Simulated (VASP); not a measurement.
Set up this calculation in VASP 6.6.1, as the native input.

```yaml
Task: relaxation of cell and atoms
Functional: LDA
Potentials_or_basis: VASP PAW LDA potentials, release 64 (Ti_sv, N)
Cutoff: 600 eV
k_mesh: 8 × 8 × 8
Occupations: gaussian, width 0.1 eV
Spin: no spin polarisation
Dipole_correction: no
Further_INCAR_settings: ALGO = Normal; EDIFF = 1e-07; IBRION = 2; EDIFFG = -0.05; NSW = 100; ISIF = 3
```

The structure of TiN lies in POSCAR:

```
TiN
1.0
    0.0000000000      2.1050000000      2.1050000000
    2.1050000000      0.0000000000      2.1050000000
    2.1050000000      2.1050000000      0.0000000000
Ti N
1 1
Direct
    0.0000000000      0.0000000000      0.0000000000
    0.5000000000      0.5000000000      0.5000000000
```

The input as run:

INCAR

```
SYSTEM = TiN
PREC     = Accurate       ! precision mode
ENCUT    = 600            ! plane-wave cutoff, eV
EDIFF    = 1E-7           ! SCF threshold, eV
ISMEAR   = 0              ! smearing method
SIGMA    = 0.1            ! smearing width, eV
LREAL    = .False.        ! projectors in reciprocal space
LASPH    = .True.         ! aspherical terms in the spheres
NELM     = 120            ! most SCF steps
ALGO     = Normal         ! electronic algorithm
ISIF     = 3              ! what is computed and relaxed
LWAVE    = .False.        ! write WAVECAR
LCHARG   = .False.        ! write CHGCAR
IBRION   = 2              ! ionic algorithm
NSW      = 100            ! ionic steps
EDIFFG   = -0.05          ! ionic threshold
GGA_COMPAT= .False.      
NELMIN   = 4
```

KPOINTS

```
regular mesh
0
Gamma
  8 8 8
  0 0 0
```

Potentials or basis: VASP PAW LDA potentials, release 64 (Ti_sv, N).

Run with:

```console
$ cat potpaw_LDA.64/Ti_sv/POTCAR potpaw_LDA.64/N/POTCAR > POTCAR
$ mpirun -np 1 vasp_std > vasp.out
```

Results of the run:

The relaxed volume is 9.11 Å³/atom, the relaxed cell is a = 2.954 Å, b = 2.954 Å, c = 2.954 Å, α = 60.00°, β = 60.00°, γ = 60.00° and the space group after relaxing (to 0.1 Å) is Fm-3m (No. 225). The energy gained by relaxing is 5.0 meV/atom and the ionic steps are 3. The pressure after relaxing is -0.1 GPa. The band gap on the k mesh is zero (an odd number of electrons rules out a gap without spin polarisation).

Caveat: an odd number of electrons without spin polarisation forces a metal; a magnetic or distorted state may lie lower.

Run time: 14 s on 1 thread of Intel Xeon 8481C, on a shared host, peak memory 0.14 GiB.
